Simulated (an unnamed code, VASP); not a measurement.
# PbO: VASP beside the unnamed code

```
Pb O
1.0
     2.74996   -2.74996    0.00000
     2.74996    2.74996    0.00000
     0.00000    0.00000    9.71089
Pb O
4 4
Direct
  0.75001 0.24999 0.87123
  0.24999 0.75001 0.12877
  0.74999 0.25001 0.37123
  0.25001 0.74999 0.62877
  0.25000 0.25000 0.25000
  0.75000 0.75000 0.75000
  0.25000 0.25000 0.75000
  0.75000 0.75000 0.25000
```

Alike in both runs: task single point; functional PBEsol; k mesh 6 × 6 × 2; occupations gaussian, width 0.1 eV; no spin polarisation.

```csv
,VASP,unnamed code
version,VASP 6.6.1,unnamed code
potentials or method,"VASP PAW PBE potentials, release 64 (Pb_d, O)","scalar-relativistic, plane waves, PAW"
plane-wave cutoff (eV),600,420
valence electrons in the cell,80,80
```

|  | VASP | unnamed code | unnamed code less VASP |
| --- | --- | --- | --- |
| gap on the k mesh at the Fermi level (eV) | 0.91 | 0.90 | -0.011 |
| least direct gap on the mesh (eV) | 1.94 | 1.97 | +0.022 |
| pressure (GPa) | 6.3 | 6.2 | -0.08 |
| traceless stress, the component that is largest in VASP (GPa) | -1.18 | -1.17 | +0.009 |
| rms of the force components (eV/Å) | 0.279 | 0.259 | -0.0205 |

VASP's potentials were made for PBE, not for PBEsol. Atom by atom the forces differ by 0.020 eV/Å (rms over components). With one functional, cell and mesh, what is left measures potentials, basis and numerics. The unnamed code's warnings: near symmetry operation missed by atoms, symmetry narrowed to a group.

Spin-orbit coupling is off throughout.

Cost of the runs:

- unnamed code: 11 s of wall time on 2 threads of an Arm Neoverse N1, started by `dft run input.yaml --threads 2 --pin off --max-ram 5120MiB --backend cpu --events-out ev --progress --plain --runs-dir out`.

Each time is that of a single run on a host shared with other jobs, which can slow it. A run may also have computed things that aren't shown. The unnamed code was a development build. These times show the scale of the cost.
